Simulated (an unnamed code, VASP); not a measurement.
**Two plane-wave programs on Mg4C3**

```
Mg C
1.0
     4.57671    0.00000    0.00000
    -2.28835    3.96354    0.00000
     0.00000    0.00000    4.93647
Mg C
4 3
Direct
  0.00000 0.00000 0.23533
  0.00000 0.00000 0.76467
  0.33333 0.66667 0.50000
  0.66667 0.33333 0.50000
  0.50000 0.00000 0.00000
  0.00000 0.50000 0.00000
  0.50000 0.50000 0.00000
```

Change from the starting cell: species swapped into the Hf4Al3 type (P6/mmm, No. 191).

Alike in both runs: functional PBE; k mesh 9 × 9 × 8; occupations gaussian, width 0.1 eV; no spin polarisation.

The unnamed code relaxed the structure, and its values are those at the end. VASP's run is a single point on that final structure, the one shown.

|  | VASP | unnamed code |
| --- | --- | --- |
| version | VASP 6.6.1 | unnamed code |
| potentials or method | VASP PAW PBE potentials, release 64 (Mg, C), cutoff 520 eV | scalar-relativistic, plane waves, PAW |
| valence electrons in the cell | 20 | 52 |

|  | VASP | unnamed code | unnamed code less VASP |
| --- | --- | --- | --- |
| gap on the k mesh at the Fermi level (eV) | none | none | - |
| pressure (GPa) | -0.1 | 0.0 | +0.10 |
| rms of the force components (eV/Å) | 0.007 | 0.000 | -0.0067 |

A gap of «none» marks a metal or a gap that the smearing closes. The functional is the same, so the differences come from potentials, cutoffs and numerics. VASP's potentials hold 20 valence electrons a cell and the unnamed code's 52, so a difference there can come from the potentials and not from the codes.

Time and hardware:

|  | unnamed code | VASP |
| --- | --- | --- |
| wall time | 51 s | not given |
| run on | 1 thread | 1 core |
| processor | Intel Xeon 6975P-C (Granite Rapids) | Intel Xeon Platinum 8375C (Ice Lake) |
| launch command | `dft run input.yaml --threads 1 --pin off --max-ram 2048MiB --backend cpu --events-out ev --progress --plain --runs-dir out` | `mpirun -np 1 vasp_std > vasp.out` |

Each run was timed once on a host shared with other jobs, which can slow it. The unnamed code's time covers its whole relaxation, of 9 steps. The unnamed code was a development build. These times show the scale of the cost.
